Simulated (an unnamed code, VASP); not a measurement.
## W2Cl in VASP and in the unnamed code

The input INCAR:

```
  PREC = Accurate
  ENCUT = 600
  EDIFF = 1E-6
  ISMEAR = 0
  SIGMA = 0.1
  LREAL = F
  LASPH = T
  NELM = 80
  ALGO = Normal
  ISIF = 3
  LWAVE = F
  LCHARG = F
  GGA = PE
  IBRION = 2
  NSW = 90
  EDIFFG = -0.04
```

The input KPOINTS:

```
regular mesh
0
Gamma
  6 6 6
```

POSCAR

```
W2Cl
1.0
    1.7891845789      1.0329861983      5.4037951248
   -1.7891845789      1.0329861983      5.4037951248
    0.0000000000     -2.0659723965      5.4037951248
W Cl
2 1
Direct
    0.7500000000      0.7500000000      0.7500000000
    0.2500000000      0.2500000000      0.2500000000
    0.0000000000      0.0000000000      0.0000000000
```

Input for the unnamed code:

```yaml
crystal:
  lattice:
    - [1.7891845789, 1.0329861983, 5.4037951248]
    - [-1.7891845789, 1.0329861983, 5.4037951248]
    - [0.0, -2.0659723965, 5.4037951248]
  atoms:
    - { symbol: W, position: [0.75, 0.75, 0.75] }
    - { symbol: W, position: [0.25, 0.25, 0.25] }
    - { symbol: Cl, position: [0.0, 0.0, 0.0] }
basis:
  ecutwfc: 420
kpoints:
  mp_grid: { grid: [6, 6, 6] }
hamiltonian:
  xc: pbe
scf:
  occupations: { method: gaussian, width: 0.1 }
  lower_state_search: "off"
output:
  forces: true
  stress: true
  eigenvalues: true
relax:
  adjacent_minimum: "off"
  f_tol: 0.04
  max_steps: 70
  cell: { stress_tol: 0.4 }
```

Alike in both runs: task relaxation of cell and atoms; functional PBE; k mesh 6 × 6 × 6; occupations gaussian, width 0.1 eV; no spin polarisation.

```csv
,VASP,unnamed code
version,VASP 6.6.1,unnamed code
potentials or method,"VASP PAW PBE potentials, release 64 (W_sv, Cl)","scalar-relativistic, plane waves, PAW"
plane-wave cutoff (eV),600,420
valence electrons in the cell,35,35
```

|  | VASP | unnamed code | unnamed code less VASP |
| --- | --- | --- | --- |
| gap on the k mesh at the Fermi level, each at its own relaxed structure (eV) | none | none | - |
| relaxed volume (Å³/atom) | 17.99 | 17.95 | -0.041 |
| relaxed length of the cell vector where the two differ most in proportion (Å) | 6.452 | 6.444 | -0.0084 |

A gap of «none» marks a metal or a gap that the smearing closes.

Spin-orbit coupling is off throughout.

How long it took:

|  | VASP | unnamed code |
| --- | --- | --- |
| wall time | not given | 9.9 s |
| run on | 1 core | 1 thread |
| processor | Intel Xeon 6975P-C (Granite Rapids) | AMD EPYC 9R45 (Zen 5) |
| launch command | `mpirun -np 1 vasp_std > vasp.out` | `dft run input.yaml --threads 1 --pin off --max-ram 2560MiB --backend cpu --events-out ev --progress --plain --runs-dir out` |

Each run was timed once on a host shared with other jobs, which can slow it. The unnamed code's time covers its whole relaxation, of 11 steps. The unnamed code was a development build.
